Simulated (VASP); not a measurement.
# BAs (R-3m) in VASP: further runs

BAs is run at these levels: PBE; tasks: single point, relaxation of cell and atoms.

Program: VASP 6.6.1. These are calculated values, not measurements. Logs are shortened: lines on timing, memory, paths and dates and some standing lists are left out, and cuts for length are marked.

## 1. The cell of the first run

It takes space group R-3m (No. 166, trigonal). The conventional cell has a = 2.996 Å, b = 2.996 Å, c = 21.107 Å, α = 90.00°, β = 90.00°, γ = 120.00°. Within 2.3 Å of B (site symmetry 3m) lie 3 B at 1.73 Å. As (site symmetry 3m) has 6 B at 2.57 to 2.62 Å and 6 As at 3.00 Å within 3.4 Å.

## 2. Single point, PBE

File INCAR:

```
SYSTEM = BAs
PREC = Accurate ; ENCUT = 520
EDIFF = 1E-6 ; ISMEAR = 0
SIGMA = 0.1 ; LREAL = .False.
LASPH = .True. ; NELM = 60
ALGO = Normal ; ISIF = 2
LWAVE = .False. ; LCHARG = .False.
GGA = PE ; NBANDS = 16
```

File KPOINTS:

```
Automatic mesh
0
Gamma
  6 6 6
  0 0 0
```

File POSCAR:

```
BAs
1.0
    1.4979390265      0.8648355001      7.0356661193
   -1.4979390265      0.8648355001      7.0356661193
    0.0000000000     -1.7296710003      7.0356661193
B As
2 2
Direct
    0.1681183442      0.1681183442      0.1681183442
    0.8318816558      0.8318816558      0.8318816558
    0.4084963316      0.4084963316      0.4084963316
    0.5915036684      0.5915036684      0.5915036684
```

Potentials or basis: VASP PAW PBE potentials, release 64 (B, As).

On the command line:

```
$ cat potpaw_PBE.64/B/POTCAR potpaw_PBE.64/As/POTCAR > POTCAR
$ mpirun -np 1 vasp_std > vasp.out
```

OUTCAR:

```text
SYSTEM = BAs
   PREC = Accurate
   ENCUT = 520
   EDIFF = 1E-6
   ISMEAR = 0
   LREAL = .False.
   LASPH = .True.
   NELM = 60
   ISIF = 2
   GGA = PE

 ion  position               nearest neighbor table
   1  0.168  0.168  0.168-   2 1.73   2 1.73   2 1.73
   2  0.832  0.832  0.832-   1 1.73   1 1.73   1 1.73
   3  0.408  0.408  0.408-
   4  0.592  0.592  0.592-

  LATTYP: Found a trigonal (rhomboedric) cell.
 ALAT       =     7.2451611101
 COS(alpha) =     0.9145086505

  Lattice vectors:

 A1 = (   1.4979390265,   0.8648355001,   7.0356661193)
 A2 = (  -1.4979390265,   0.8648355001,   7.0356661193)
 A3 = (   0.0000000000,  -1.7296710003,   7.0356661193)

Analysis of symmetry for initial positions (statically):
=====================================================================
 Subroutine PRICEL returns:
 Original cell was already a primitive cell.

 Routine SETGRP: Setting up the symmetry group for a
 trigonal (rhombohedral) supercell.

 Subroutine GETGRP returns: Found 12 space group operations
 (whereof 12 operations were pure point group operations)
 out of a pool of 12 trial point group operations.

The static configuration has the point symmetry D_3d.

Analysis of symmetry for dynamics (positions and initial velocities):
=====================================================================
 Subroutine PRICEL returns:
 Original cell was already a primitive cell.

 Routine SETGRP: Setting up the symmetry group for a
 trigonal (rhombohedral) supercell.

 Subroutine GETGRP returns: Found 12 space group operations
 (whereof 12 operations were pure point group operations)
 out of a pool of 12 trial point group operations.

The dynamic configuration has the point symmetry D_3d.

 Subroutine INISYM returns: Found 12 space group operations
 (whereof 12 operations are pure point group operations),
 and found     1 'primitive' translations

----------------------------------------------------------------------------------------

                                     Primitive cell

  volume of cell :      54.6870

  direct lattice vectors                    reciprocal lattice vectors
     1.497939027  0.864835500  7.035666119     0.333791958  0.192714877  0.047377651
    -1.497939027  0.864835500  7.035666119    -0.333791958  0.192714877  0.047377651
     0.000000000 -1.729671000  7.035666119     0.000000000 -0.385429753  0.047377651

  length of vectors
     7.245161110  7.245161110  7.245161110     0.388330705  0.388330705  0.388330705

  position of ions in fractional coordinates (direct lattice)
     0.168118344  0.168118344  0.168118344
     0.831881656  0.831881656  0.831881656
     0.408496332  0.408496332  0.408496332
     0.591503668  0.591503668  0.591503668

  ion indices of the primitive-cell ions
   primitive index   ion index
                 1           1
                 2           2
                 3           3
                 4           4

----------------------------------------------------------------------------------------

 KPOINTS: Automatic mesh

Automatic generation of k-mesh.
 Grid dimensions read from file:
 generate k-points for:    6    6    6

 Generating k-lattice:

  Cartesian coordinates                     Fractional coordinates (reciprocal lattice)
     0.055631993  0.032119146  0.007896275     0.166666667  0.000000000  0.000000000
    -0.055631993  0.032119146  0.007896275     0.000000000  0.166666667  0.000000000
     0.000000000 -0.064238292  0.007896275     0.000000000  0.000000000  0.166666667

  Length of vectors
     0.064721784  0.064721784  0.064721784

  Shift w.r.t. Gamma in fractional coordinates (k-lattice)
     0.000000000  0.000000000  0.000000000

 Subroutine IBZKPT returns following result:
 ===========================================

 Found     32 irreducible k-points:

 Following reciprocal coordinates:
            Coordinates               Weight
  0.000000  0.000000  0.000000      1.000000
  0.166667 -0.000000  0.000000      6.000000
  0.333333 -0.000000 -0.000000      6.000000
  0.500000 -0.000000 -0.000000      3.000000
  0.166667  0.166667  0.000000      6.000000
  0.333333  0.166667 -0.000000     12.000000
[... 16 lines left out ...]
  0.500000  0.500000  0.166667      6.000000
 -0.333333  0.500000  0.166667     12.000000
 [... further k-points ...]
   k-points           NKPTS =     32   k-points in BZ     NKDIM =     32   number of bands    NBANDS=     16
   number of dos      NEDOS =    301   number of ions     NIONS =      4
   total plane-waves  NPLWV = 157464
   dimension x,y,z NGX =    54 NGY =   54 NGZ =   54
   dimension x,y,z NGXF=   108 NGYF=  108 NGZF=  108
   ions per type =               2   2
   NGX,Y,Z   is equivalent  to a cutoff of  12.39, 12.39, 12.39 a.u.
   NGXF,Y,Z  is equivalent  to a cutoff of  24.78, 24.78, 24.78 a.u.
 SYSTEM =  BAs
   PREC   = accura    normal or accurate (medium, high low for compatibility)
   ISTART =      0    job   : 0-new  1-cont  2-samecut
   ICHARG =      2    charge: 1-file 2-atom 10-const
   ISPIN  =      1    spin polarized calculation?
   LNONCOLLINEAR =      F non collinear calculations
   LSORBIT =      F    spin-orbit coupling
   LASPH  =      T    aspherical Exc in radial PAW
   ENCUT  =  520.0 eV  38.22 Ry    6.18 a.u.  13.47 13.47 13.47*2*pi/ulx,y,z
   NELM   =     60;   NELMIN=  2; NELMDL= -5     # of ELM steps
   EDIFF  = 0.1E-05   stopping-criterion for ELM
   LREAL  =      F    real-space projection
   EDIFFG = 0.1E-04   stopping-criterion for IOM
   NSW    =      0    number of steps for IOM
   IBRION =     -1    ionic relax: 0-MD 1-quasi-New 2-CG
   NFREE  =      0    steps in history (QN), initial steepest desc. (CG)
   ISIF   =      2    stress and relaxation
   ISYM   =      2    0-nonsym 1-usesym 2-fastsym
   POTIM  = 0.5000    time-step for ionic-motion
   TEBEG  =    0.0;   TEEND  =   0.0 temperature during run
   PSTRESS=    0.0 pullay stress
   NELECT =      16.0000    total number of electrons
   NUPDOWN=      -1.0000    fix difference up-down
   EMIN   =  10.00;   EMAX   =-10.00  energy-range for DOS
   EFERMI =   0.00;   METHOD = LEGACY
   ISMEAR =     0;   SIGMA  =   0.10  broadening in eV -4-tet -1-fermi 0-gaus
   EFERMI_NEDOS =   21; number of points for ismear=-14 and -15
   IALGO  =     38    algorithm
   IMIX   =      4    mixing-type and parameters
     AMIX     =   0.40;   BMIX     =  1.00
     AMIX_MAG =   1.60;   BMIX_MAG =  1.00
  volume/ion in A,a.u.               =      13.67        92.26
  Fermi-wavevector in a.u.,A,eV,Ry     =   1.086810  2.053772 16.070590  1.181155
  Thomas-Fermi vector in A             =   2.222955
   LORBIT       =      0    0 simple, 1 ext, 2 COOP (PROOUT), +10 PAW based schemes
   GGA     = PE    functional components
   LHFCALC =     F    Hartree Fock is set to
   AEXX    =    0.0000 exact exchange contribution
   IVDW    =     0    specifies the selected vdW correction
   LEPSILON=     F    determine dielectric tensor
   LRPA    =     F    only Hartree local field effects (RPA)
 non-spin polarized calculation
 Gauss-broadening in eV      SIGMA  =   0.10
  energy-cutoff  :      520.00
  volume of cell :       54.69
 maximum number of plane-waves:      1521
 NGX is ok and might be reduce to    54

 number of electron      16.0000000 magnetization

 Free energy of the ion-electron system (eV)
  ---------------------------------------------------
  ext. energy  EPLUGINS =         0.00000000
  ---------------------------------------------------
  free energy    TOTEN  =       -20.13818239 eV

  energy without entropy =      -20.13010668  energy(sigma->0) =      -20.13414453

 E-fermi :   6.3291     XC(G=0): -10.7955

 val. band max:        6.3024809077   @ k =  -0.3333   0.3333   0.0000
 cond. band min:       6.3660155564   @ k =  -0.1667   0.1667   0.0000
 fundamental gap:      0.0635346487
 Fermi energy:         6.3291045083

 k-point     1 :       0.0000    0.0000    0.0000
  band No.  band energies     occupation
      1      -9.3461      2.00000
      2      -7.5497      2.00000
      3      -4.1467      2.00000
      4       1.9798      2.00000
      5       5.0214      2.00000
      6       6.1505      1.98848
[... 8 lines left out ...]
     15      14.8644      0.00000
     16      15.4170      0.00000

 k-point     2 :       0.1667   -0.0000    0.0000
  band No.  band energies     occupation
      1      -8.7915      2.00000
      2      -6.9923      2.00000
      3      -3.6242      2.00000
      4       2.3833      2.00000
      5       3.6963      2.00000
      6       4.9424      2.00000
[... 8 lines left out ...]
     15      15.3717      0.00000
     16      16.0973      0.00000

 k-point     3 :       0.3333   -0.0000   -0.0000
  band No.  band energies     occupation
      1      -7.1702      2.00000
      2      -5.3922      2.00000
      3      -2.2713      2.00000
      4      -0.1703      2.00000
      5       2.0684      2.00000
      6       3.5434      2.00000
[... 8 lines left out ...]
     15      15.6277      0.00000
     16      15.9897      0.00000

 k-point     4 :       0.5000   -0.0000   -0.0000
  band No.  band energies     occupation
      1      -5.2359      2.00000
      2      -3.7809      2.00000
      3      -3.4335      2.00000
      4      -0.5790      2.00000
      5      -0.0705      2.00000
      6       2.5107      2.00000
[... 8 lines left out ...]
     15      13.7028      0.00000
     16      15.3512      0.00000
[... 324 lines left out ...]
 k-point    22 :      -0.1667    0.3333    0.1667
  band No.  band energies     occupation
      1      -5.6679      2.00000
      2      -4.0293      2.00000
      3      -2.1852      2.00000
      4      -0.5059      2.00000
      5       0.6160      2.00000
      6       1.1606      2.00000
[... 8 lines left out ...]
     15      15.3922      0.00000
     16      16.7627      0.00000

 k-point    23 :       0.5000    0.5000    0.1667
  band No.  band energies     occupation
      1      -7.0502      2.00000
      2      -5.7255      2.00000
      3      -1.7372      2.00000
      4       0.0092      2.00000
      5       1.8314      2.00000
      6       2.9930      2.00000
[... 8 lines left out ...]
     15      14.8695      0.00000
     16      15.8886      0.00000

 k-point    24 :      -0.3333    0.5000    0.1667
  band No.  band energies     occupation
      1      -5.5514      2.00000
      2      -4.3193      2.00000
      3      -2.2078      2.00000
      4      -0.1034      2.00000
      5       0.8050      2.00000
      6       1.3909      2.00000
[... 8 lines left out ...]
     15      15.4636      0.00000
     16      16.1266      0.00000

 [... further k-points ...]

------------------------ aborting loop because EDIFF is reached ----------------------------------------

  FORCE on cell =-STRESS in cart. coord.  units (eV):
  Direction    XX          YY          ZZ          XY          YZ          ZX
  --------------------------------------------------------------------------------------
  -------------------------------------------------------------------------------------
  Total        0.0962122      0.0962122      0.0907731      0.0000000     -0.0000000      0.0000000
  in kB        2.8187494      2.8187494      2.6594007      0.0000000     -0.0000000      0.0000000
  external PRESSURE =       2.7656332 kB  Pullay stress =       0.0000000 kB

 VOLUME and BASIS-vectors are now :
 -----------------------------------------------------------------------------
  energy-cutoff  :      520.00
  volume of cell :       54.69
      direct lattice vectors                 reciprocal lattice vectors
     1.497939027  0.864835500  7.035666119     0.333791958  0.192714877  0.047377651
    -1.497939027  0.864835500  7.035666119    -0.333791958  0.192714877  0.047377651
     0.000000000 -1.729671000  7.035666119     0.000000000 -0.385429753  0.047377651

 POSITION                                       TOTAL-FORCE (eV/Angst)
 -----------------------------------------------------------------------------------
      0.00000     -0.00000      3.54847         0.000000      0.000000     -0.030024
      0.00000     -0.00000     17.55852         0.000000     -0.000000      0.030024
      0.00000     -0.00000      8.62213         0.000000     -0.000000      0.011193
      0.00000     -0.00000     12.48487         0.000000      0.000000     -0.011193
 -----------------------------------------------------------------------------------
    total drift:                                0.000000     -0.000000     -0.000000

  FREE ENERGIE OF THE ION-ELECTRON SYSTEM (eV)
  ---------------------------------------------------
  free  energy   TOTEN  =       -20.1381823900 eV

  energy  without entropy=      -20.1301066759  energy(sigma->0) =      -20.13414453
```

Run time: 84 s. Hardware: 1 thread of AMD EPYC 9R45 (Zen 5), shared host; peak memory 0.34 GiB.

Results:

```
Free energy            : -20.1382 eV
Pressure               : 0.3 GPa
Largest force          : 0.030 eV/Å
Band gap on the k mesh : zero (bands 8 and 9 overlap by 5.30 eV)
```

Forces on the atoms (eV/Å):
```
B    0.000  0.000 -0.030
B    0.000  0.000  0.030
As   0.000  0.000  0.011
As   0.000  0.000 -0.011
```

Caveat: the k points lie up to 0.41 Å⁻¹ apart, too coarse for converged energies and pressures of a metal.

## 3. Single point, PBE

This run uses another cell than the first one, of 14.09 Å³/atom.

File INCAR:

```
ALGO = Normal
EDIFF = 1E-6
ENCUT = 520
GGA = PE
ISIF = 2
ISMEAR = 0
LASPH = T
LCHARG = F
LREAL = F
LWAVE = F
NBANDS = 16
NELM = 60
PREC = Accurate
SIGMA = 0.1
```

File KPOINTS:

```
k-points
0
Gamma
  6 6 6
```

File POSCAR:

```
BAs
1.0
    1.4496038111      0.8369291505      7.7439594168
   -1.4496038111      0.8369291505      7.7439594168
    0.0000000000     -1.6738583011      7.7439594168
B As
2 2
Direct
    0.2092000000      0.2092000000      0.2092000000
    0.7908000000      0.7908000000      0.7908000000
    0.3917000000      0.3917000000      0.3917000000
    0.6083000000      0.6083000000      0.6083000000
```

Potentials or basis: VASP PAW PBE potentials, release 64 (B, As).

On the command line:

```
$ cat potpaw_PBE.64/B/POTCAR potpaw_PBE.64/As/POTCAR > POTCAR
$ mpirun -np 1 vasp_std > vasp.out
```

Wall time 1.7 min (1 thread of AMD EPYC 9R45 (Zen 5), shared host); peak memory 0.43 GiB.

It converged, with:

```
Free energy            : -17.2840 eV
Pressure               : -2.6 GPa
Largest force          : 2.178 eV/Å
Band gap on the k mesh : zero (bands 8 and 9 overlap by 5.84 eV)
```

Forces on the atoms (eV/Å):
```
B    0.000  0.000 -0.569
B    0.000  0.000  0.569
As   0.000  0.000  2.178
As   0.000  0.000 -2.178
```

Stress tensor (GPa, compression positive):
```
  5.19   0.00   0.00
  0.00   5.19   0.00
  0.00   0.00 -18.22
```

Levels at points of the mesh, in eV from the Fermi level:
```csv
k point,band 4,band 5,band 6,band 7,band 8,band 9,band 10,band 11
"(0.00, 0.00, 0.00)",-5.02,-4.52,3.17,3.17,3.66,3.66,4.38,6.04
"(0.50, 0.00, 0.00)",-7.69,-4.88,-3.95,-1.78,0.04,0.23,0.27,1.23
"(0.50, 0.50, 0.00)",-8.07,-3.98,-3.89,-2.94,-0.80,-0.25,0.66,2.81
"(0.50, 0.50, 0.50)",-8.14,-1.40,1.72,3.29,3.29,3.48,3.48,6.31
```

Caveat: the k points lie up to 0.42 Å⁻¹ apart, too coarse for converged energies and pressures of a metal; forces of over 1 eV/Å act on the atoms, so gaps and moduli don't describe the material at rest.

(Part 1 of 2 ends here.)

The gap in the log of VASP goes by the Fermi energy; the results here count the filled bands.